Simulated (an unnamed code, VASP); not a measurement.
**Two plane-wave programs on Mn2B2S**

```
Mn B S
1.0
     3.41419    0.00000    0.00000
    -1.70709    2.95678    0.00000
     0.00000    0.00000    5.39423
Mn B S
2 2 1
Direct
  0.33333 0.66667 0.67721
  0.66667 0.33333 0.32279
  0.66667 0.33333 0.68009
  0.33333 0.66667 0.31991
  0.00000 0.00000 0.00000
```

Change from the starting cell: species swapped into the CaMn2P2 type (P-3m1, No. 164).

Alike in both runs: functional PBE; k mesh 12 × 12 × 8; occupations gaussian, width 0.1 eV; no spin polarisation.

The unnamed code relaxed the structure, and its values are those at the end. VASP's run is a single point on that final structure, the one shown.

|  | VASP | unnamed code |
| --- | --- | --- |
| version | VASP 6.6.1 | unnamed code |
| potentials or method | VASP PAW PBE potentials, release 64 (Mn_pv, B, S) | scalar-relativistic, plane waves, PAW |
| plane-wave cutoff (eV) | 520 | 420 |
| valence electrons in the cell | 38 | 42 |

The unnamed code gave:

```
gap on the k mesh at the Fermi level (eV) : none
pressure (GPa)                            : 0.0
rms of the force components (eV/Å)        : 0.000
```

Problem. What did VASP give for the same quantities?

Solution. gap on the k mesh at the Fermi level (eV): none; pressure (GPa): 0.1; rms of the force components (eV/Å): 0.016.

A gap of «none» marks a metal or a gap that the smearing closes. VASP's potentials hold 38 valence electrons a cell and the unnamed code's 42, so a difference there can come from the potentials and not from the codes.

Cost of the runs:

- unnamed code: 46 s of wall time on 1 thread of an AMD EPYC 7R43 (Zen 3), started by `dft run input.yaml --threads 1 --pin off --max-ram 2560MiB --backend cpu --events-out ev --progress --plain --runs-dir out`.

Each run was timed once on a host shared with other jobs, which can slow it. The unnamed code's time covers its whole relaxation, of 4 steps. The unnamed code was a development build. These times show the scale of the cost.
